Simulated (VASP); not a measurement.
# C (P6_3/mmc) in VASP: single point with r2SCAN+rVV10

Aim: the single point of C with r2SCAN+rVV10.

All numbers are computed with VASP 6.6.1; they aren't measurements. Logs are shortened: lines on timing, memory, paths and dates and some standing lists are left out, and cuts for length are marked.

## 1. The cell of the first run

It takes space group P6_3/mmc (No. 194, hexagonal). Conventional cell: a = 2.456 Å, b = 2.456 Å, c = 6.696 Å, α = 90.00°, β = 90.00°, γ = 120.00°. C (site symmetry -6m2) has 3 C at 1.42 Å within 1.9 Å. C (site symmetry -6m2) has 3 C at 1.42 Å within 1.9 Å.

## 2. Single point, r2SCAN+rVV10

Input file POSCAR:

```
C
1.0
    2.4560000000      0.0000000000      0.0000000000
   -1.2280000000      2.1269583917      0.0000000000
    0.0000000000      0.0000000000      6.6960000000
C
4
Direct
    0.0000000000      0.0000000000      0.7500000000
    0.0000000000      0.0000000000      0.2500000000
    0.3333333333      0.6666666667      0.7500000000
    0.6666666667      0.3333333333      0.2500000000
```

Input file INCAR.step1:

```
SYSTEM = C
ALGO     = Normal         ! electronic algorithm
EDIFF    = 1E-5           ! SCF threshold, eV
ENCUT    = 660            ! plane-wave cutoff, eV
GGA      = PE             ! functional
GGA_COMPAT= .False.      
ISMEAR   = 0              ! smearing method
LASPH    = .True.         ! aspherical terms in the spheres
LCHARG   = .False.        ! write CHGCAR
LREAL    = .False.        ! projectors in reciprocal space
LWAVE    = .True.         ! write WAVECAR
NBANDS   = 16             ! bands
NELM     = 120            ! most SCF steps
PREC     = Accurate       ! precision mode
SIGMA    = 0.1            ! smearing width, eV
```

Input file INCAR.step2:

```
SYSTEM = C
ALGO     = Normal         ! electronic algorithm
BPARAM   = 11.95        
CPARAM   = 0.0093       
EDIFF    = 1E-6           ! SCF threshold, eV
ENCUT    = 660            ! plane-wave cutoff, eV
GGA_COMPAT= .False.      
ISIF     = 2              ! what is computed and relaxed
ISMEAR   = 0              ! smearing method
ISTART   = 1            
IVDW_NL  = 2            
LASPH    = .True.         ! aspherical terms in the spheres
LCHARG   = .False.        ! write CHGCAR
LMIXTAU  = .True.       
LREAL    = .False.        ! projectors in reciprocal space
LUSE_VDW = .True.       
LWAVE    = .False.        ! write WAVECAR
METAGGA  = R2SCAN         ! meta-GGA
NBANDS   = 16             ! bands
NELM     = 120            ! most SCF steps
PREC     = Accurate       ! precision mode
SIGMA    = 0.1            ! smearing width, eV
```

Input file KPOINTS:

```
k-points
0
Gamma
  9 9 4
  0 0 0
```

Potentials or basis: VASP PAW PBE potentials, release 64 (C).

On the command line:

```console
$ cat potpaw_PBE.64/C/POTCAR > POTCAR
$ cp INCAR.step1 INCAR
$ mpirun -np 1 vasp_std > vasp.out
$ cp INCAR.step2 INCAR
$ mpirun -np 1 vasp_std > vasp.out
```

OUTCAR:

```text
SYSTEM = C
   BPARAM = 11.95
   EDIFF = 1E-6
   ENCUT = 660
   ISIF = 2
   ISMEAR = 0
   ISTART = 1
   IVDW_NL = 2
   LASPH = .True.
   LREAL = .False.
   METAGGA = R2SCAN
   NELM = 120
   PREC = Accurate

 ion  position               nearest neighbor table
   1  0.000  0.000  0.750-   3 1.42   3 1.42   3 1.42
   2  0.000  0.000  0.250-   4 1.42   4 1.42   4 1.42
   3  0.333  0.667  0.750-   1 1.42   1 1.42   1 1.42
   4  0.667  0.333  0.250-   2 1.42   2 1.42   2 1.42

  LATTYP: Found a hexagonal cell.
 ALAT       =     2.4560000000
 C/A-ratio  =     2.7263843648

  Lattice vectors:

 A1 = (   2.4560000000,   0.0000000000,   0.0000000000)
 A2 = (  -1.2280000000,   2.1269583917,   0.0000000000)
 A3 = (   0.0000000000,   0.0000000000,   6.6960000000)

Analysis of symmetry for initial positions (statically):
=====================================================================
 Subroutine PRICEL returns:
 Original cell was already a primitive cell.

 Routine SETGRP: Setting up the symmetry group for a
 hexagonal supercell.

 Subroutine GETGRP returns: Found 24 space group operations
 (whereof 12 operations were pure point group operations)
 out of a pool of 24 trial point group operations.

The static configuration has the point symmetry D_3d.
 The point group associated with its full space group is D_6h.

Analysis of symmetry for dynamics (positions and initial velocities):
=====================================================================
 Subroutine PRICEL returns:
 Original cell was already a primitive cell.

 Routine SETGRP: Setting up the symmetry group for a
 hexagonal supercell.

 Subroutine GETGRP returns: Found 24 space group operations
 (whereof 12 operations were pure point group operations)
 out of a pool of 24 trial point group operations.

The dynamic configuration has the point symmetry D_3d.
 The point group associated with its full space group is D_6h.

 Subroutine INISYM returns: Found 24 space group operations
 (whereof 12 operations are pure point group operations),
 and found     1 'primitive' translations

----------------------------------------------------------------------------------------

                                     Primitive cell

  volume of cell :      34.9786

  direct lattice vectors                    reciprocal lattice vectors
     2.456000000  0.000000000  0.000000000     0.407166124  0.235077471  0.000000000
[... 93 lines left out ...]
   NSW    =      0    number of steps for IOM
   IBRION =     -1    ionic relax: 0-MD 1-quasi-New 2-CG
   NFREE  =      0    steps in history (QN), initial steepest desc. (CG)
   ISIF   =      2    stress and relaxation
   ISYM   =      2    0-nonsym 1-usesym 2-fastsym
   POTIM  = 0.5000    time-step for ionic-motion
   TEBEG  =    0.0;   TEEND  =   0.0 temperature during run
   PSTRESS=    0.0 pullay stress
   NELECT =      16.0000    total number of electrons
   NUPDOWN=      -1.0000    fix difference up-down
   EMIN   =  10.00;   EMAX   =-10.00  energy-range for DOS
   EFERMI =   0.00;   METHOD = LEGACY
   ISMEAR =     0;   SIGMA  =   0.10  broadening in eV -4-tet -1-fermi 0-gaus
   EFERMI_NEDOS =   21; number of points for ismear=-14 and -15
   IALGO  =     38    algorithm
   IMIX   =      4    mixing-type and parameters
     AMIX     =   0.40;   BMIX     =  1.00
     AMIX_MAG =   1.60;   BMIX_MAG =  1.00
  volume/ion in A,a.u.               =       8.74        59.01
  Fermi-wavevector in a.u.,A,eV,Ry     =   1.261384  2.383670 21.648079  1.591089
  Thomas-Fermi vector in A             =   2.394846
   LORBIT       =      0    0 simple, 1 ext, 2 COOP (PROOUT), +10 PAW based schemes
   METAGGA = R2SCAN    functional components
   LHFCALC =     F    Hartree Fock is set to
   AEXX    =    0.0000 exact exchange contribution
   IVDW_NL    =     2    kernel type
   BPARAM     =11.9500
   IVDW    =     0    specifies the selected vdW correction
   LEPSILON=     F    determine dielectric tensor
   LRPA    =     F    only Hartree local field effects (RPA)
 non-spin polarized calculation
 Gauss-broadening in eV      SIGMA  =   0.10
  energy-cutoff  :      660.00
  volume of cell :       34.98
 maximum number of plane-waves:      1358
 NGX is ok and might be reduce to    24

 number of electron      15.9999998 magnetization

 Free energy of the ion-electron system (eV)
  ---------------------------------------------------
  ext. energy  EPLUGINS =         0.00000000
  ---------------------------------------------------
  free energy    TOTEN  =       -39.43853737 eV

  energy without entropy =      -39.43510766  energy(sigma->0) =      -39.43682252

 E-fermi :   4.6840     XC(G=0): -11.2326

 val. band max:        4.6818207853   @ k =   0.3333   0.3333   0.2500
 cond. band min:       4.6924992166   @ k =   0.3333   0.3333   0.5000
 fundamental gap:      0.0106784314
 Fermi energy:         4.6840031027

 k-point     1 :       0.0000    0.0000    0.0000
  band No.  band energies     occupation
      1     -16.2811      2.00000
      2     -15.9759      2.00000
      3      -4.3811      2.00000
      4      -2.3175      2.00000
      5       1.4969      2.00000
      6       1.4969      2.00000
[... 433 lines left out ...]
      3      -8.7871      2.00000
      4      -8.7212      2.00000
      5      -6.4585      2.00000
      6      -6.4585      2.00000
[... 8 lines left out ...]
     15      18.7642      0.00000
     16      20.1207      0.00000

 [... further k-points ...]

------------------------ aborting loop because EDIFF is reached ----------------------------------------

  FORCE on cell =-STRESS in cart. coord.  units (eV):
  Direction    XX          YY          ZZ          XY          YZ          ZX
  --------------------------------------------------------------------------------------
  -------------------------------------------------------------------------------------
  Total        0.0419984      0.0419984     -0.1924533     -0.0000000     -0.0000000      0.0000000
  in kB        1.9237133      1.9237133     -8.8152204     -0.0000000     -0.0000000      0.0000000
  external PRESSURE =      -1.6559312 kB  Pullay stress =       0.0000000 kB

 VOLUME and BASIS-vectors are now :
 -----------------------------------------------------------------------------
  energy-cutoff  :      660.00
  volume of cell :       34.98
      direct lattice vectors                 reciprocal lattice vectors
     2.456000000  0.000000000  0.000000000     0.407166124  0.235077471  0.000000000
    -1.228000000  2.126958392  0.000000000     0.000000000  0.470154942  0.000000000
     0.000000000  0.000000000  6.696000000     0.000000000  0.000000000  0.149342891

 POSITION                                       TOTAL-FORCE (eV/Angst)
 -----------------------------------------------------------------------------------
      0.00000      0.00000      5.02200        -0.000000      0.000000      0.000000
      0.00000      0.00000      1.67400         0.000000     -0.000000      0.000000
     -0.00000      1.41797      5.02200         0.000000     -0.000000     -0.000000
      1.22800      0.70899      1.67400         0.000000      0.000000     -0.000000
 -----------------------------------------------------------------------------------
    total drift:                                0.000000     -0.000000     -0.000000

  FREE ENERGIE OF THE ION-ELECTRON SYSTEM (eV)
  ---------------------------------------------------
  free  energy   TOTEN  =       -39.4385373706 eV

  energy  without entropy=      -39.4351076618  energy(sigma->0) =      -39.43682252
```

OUTCAR.step1:

```text
SYSTEM = C
   EDIFF = 1E-5
   ENCUT = 660
   GGA = PE
   ISMEAR = 0
[... 688 lines left out ...]
      0.00000      0.00000      5.02200         0.000000     -0.000000     -0.000000
      0.00000      0.00000      1.67400        -0.000000      0.000000      0.000000
     -0.00000      1.41797      5.02200         0.000000     -0.000000      0.000000
      1.22800      0.70899      1.67400         0.000000      0.000000     -0.000000
 -----------------------------------------------------------------------------------
    total drift:                                0.000000     -0.000000     -0.000000

  FREE ENERGIE OF THE ION-ELECTRON SYSTEM (eV)
  ---------------------------------------------------
  free  energy   TOTEN  =       -36.8411764849 eV

  energy  without entropy=      -36.8377332101  energy(sigma->0) =      -36.83945485
```

OSZICAR.step1:

```text
N       E                     dE             d eps       ncg     rms          rms(c)
DAV:   1     0.485682891815E+02    0.48568E+02   -0.92594E+03  1152   0.113E+03
DAV:   2    -0.358580270705E+02   -0.84426E+02   -0.76681E+02  1680   0.212E+02
DAV:   3    -0.392503474093E+02   -0.33923E+01   -0.33710E+01  1472   0.391E+01
DAV:   4    -0.392791433893E+02   -0.28796E-01   -0.28781E-01  1440   0.432E+00
DAV:   5    -0.392795911566E+02   -0.44777E-03   -0.44763E-03  1512   0.512E-01    0.903E+00
DAV:   6    -0.374198942968E+02    0.18597E+01   -0.12299E+00  1328   0.709E+00    0.526E+00
DAV:   7    -0.368327428423E+02    0.58715E+00   -0.15131E+00  1408   0.798E+00    0.150E+00
DAV:   8    -0.368424570994E+02   -0.97143E-02   -0.76703E-02  1312   0.165E+00    0.366E-01
DAV:   9    -0.368409948761E+02    0.14622E-02   -0.21096E-03  1496   0.326E-01    0.101E-01
DAV:  10    -0.368411635415E+02   -0.16867E-03   -0.48380E-04  1296   0.144E-01    0.561E-02
DAV:  11    -0.368411763208E+02   -0.12779E-04   -0.26957E-05  1416   0.378E-02    0.461E-03
DAV:  12    -0.368411764849E+02   -0.16406E-06   -0.98748E-07   808   0.733E-03
   1 F= -.36841176E+02 E0= -.36839455E+02  d E =-.344327E-02
```

It took 2.9 min on 1 thread of Intel Xeon 8481C, shared host; peak memory 0.3 GiB.

Results:

```yaml
Free_energy: -39.4385 eV
Pressure: -0.2 GPa
Band_gap_on_the_k_mesh: zero (bands 8 and 9 overlap by 0.03 eV)
```

Stress tensor (GPa, compression positive):
```
 0.19  0.00  0.00
 0.00  0.19  0.00
 0.00  0.00 -0.88
```

Levels at points of the mesh, in eV from the Fermi level:
```
           k point  band 4  band 5  band 6  band 7  band 8  band 9  band 10  band 11  band 12  band 13
(0.00, 0.00, 0.00)   -7.00   -3.19   -3.19   -3.17   -3.17    4.35     8.73     8.73     8.79     8.79
(0.00, 0.00, 0.50)   -8.14   -3.18   -3.18   -3.18   -3.18    7.16     7.16     8.76     8.76     8.76
```

Caveat: the PAW data sets were made with another functional, which shifts forces and pressure a little.
